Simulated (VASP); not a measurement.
The system is GaP.

```
Ga P
1.0
     0.00000    2.72000    2.72000
     2.72000    0.00000    2.72000
     2.72000    2.72000    0.00000
Ga P
1 1
Direct
  0.00000 0.00000 0.00000
  0.25000 0.25000 0.25000
```

| Item | Value |
| --- | --- |
| Program | VASP 6.6.1 |
| Task | relaxation of cell and atoms |
| Functional | PBE |
| Potentials or basis | VASP PAW PBE potentials, release 64 (Ga_d, P) |
| Cutoff | 500 eV |
| k mesh | 10 × 10 × 10 |
| Occupations | gaussian, width 0.02 eV |
| Spin | no spin polarisation |

At the start: pressure 3.0 GPa; volume 20.12 Å³/atom.

**Question.** How do energy, volume and symmetry change on relaxing?

**Answer.** Over 3 steps the energy falls by 6.6 meV/atom and the volume is 20.86 Å³/atom (+3.6 %); space group F-43m (No. 216, to 0.1 Å) before and after.

The path:
```csv
step,energy change (eV),largest force (eV/Å),pressure (GPa),volume (Å³)
1,0.0000,0.0000,2.98,40.25
2,-0.0100,0.0000,-1.31,42.47
3,-0.0132,0.0000,0.00,41.71
```

Final structure:
```
Ga P
1.0
     0.00000    2.75262    2.75262
     2.75262    0.00000    2.75262
     2.75262    2.75262    0.00000
Ga P
1 1
Direct
  0.00000 0.00000 0.00000
  0.25000 0.25000 0.25000
```

The PBE cell relaxation behind this (2 atoms in its input) took 2.5 min (wall time) on one MPI rank of Intel Xeon 8259CL. Command: `mpirun -np 1 vasp_std > vasp.out`. The host was shared, so the time is rough.
